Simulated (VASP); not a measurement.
Wanted: the native input for a VASP 6.6.1 run.

- Task: single point
- Functional: PBE
- Potentials or basis: VASP PAW PBE potentials, release 64 (Ga_d, As)
- Cutoff: 500 eV
- k mesh: 7 × 7 × 7
- Occupations: fermi-dirac, width 0.01 eV
- Spin: no spin polarisation
- Dipole correction: no
- Further INCAR settings: ALGO = Normal; EDIFF = 1e-06; NBANDS = 16

The structure of GaAs lies in POSCAR:

```
GaAs
1.0
    3.3724130758      0.0000000000      0.0000000000
    0.0000000000      3.3724130758      0.0000000000
    0.0000000000      0.0000000000      3.3724130758
Ga As
1 1
Direct
    0.0000000000      0.0000000000      0.0000000000
    0.5000000000      0.5000000000      0.5000000000
```

The input as run:

INCAR

```
PREC = Accurate
ENCUT = 500
EDIFF = 1E-6
ISMEAR = -1
SIGMA = 0.01
LREAL = False
LASPH = True
NELM = 120
ALGO = Normal
ISIF = 2
LWAVE = False
LCHARG = False
GGA = PE
NBANDS = 16
GGA_COMPAT = False
```

KPOINTS

```
Automatic mesh
0
Gamma
  7 7 7
```

Potentials or basis: VASP PAW PBE potentials, release 64 (Ga_d, As).

Launch:

```sh
$ cat potpaw_PBE.64/Ga_d/POTCAR potpaw_PBE.64/As/POTCAR > POTCAR
$ mpirun -np 1 vasp_std > vasp.out
```

It gave:

The pressure is 0.3 GPa. The band gap on the k mesh is zero (band 9 reaches 7.05 eV, above the bottom of band 10 at 3.68 eV).

Wall time 7.1 s on 1 thread of Intel(R) Xeon(R) Platinum 8488C (Sapphire Rapids) (shared host), peak memory 0.15 GiB.
